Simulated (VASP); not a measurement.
Here is a VASP 6.6.1 calculation.

File INCAR:

```
PREC = Accurate
ENCUT = 500
EDIFF = 1E-6
ISMEAR = -1
SIGMA = 0.03
LREAL = False
LASPH = True
NELM = 120
ALGO = Normal
ISIF = 2
LWAVE = False
LCHARG = True
GGA = PE
LELF = True
LVHAR = True
NBANDS = 11
GGA_COMPAT = False
```

File KPOINTS:

```
regular mesh
0
Gamma
  13 13 13
```

File POSCAR:

```
Pd
1.0
    2.6394352766      0.0000000000      0.0000000000
    0.0000000000      2.6394352766      0.0000000000
    0.0000000000      0.0000000000      2.5606494632
Pd
1
Direct
    0.0000000000      0.0000000000      0.0000000000
```

Potentials or basis: VASP PAW PBE potentials, release 64 (Pd).

Command:

```sh
$ cat potpaw_PBE.64/Pd/POTCAR > POTCAR
$ mpirun -np 1 vasp_std > vasp.out
```

Question: Predict the pressure.

Answer: 0.0 GPa.

Question: What does it give for the band gap on the k mesh?

Answer: Zero (bands 5 and 6 overlap by 1.79 eV).

Stress tensor (GPa, compression positive):
```
-2.88  0.00  0.00
 0.00 -2.88  0.00
 0.00  0.00  5.74
```

Caveat: the stress differs along the axes, from -3 to 6 GPa.

The PBE single point behind this needed 15 s of wall time on one MPI rank of Intel Xeon 8481C. The host was shared with other jobs, which can slow a run.
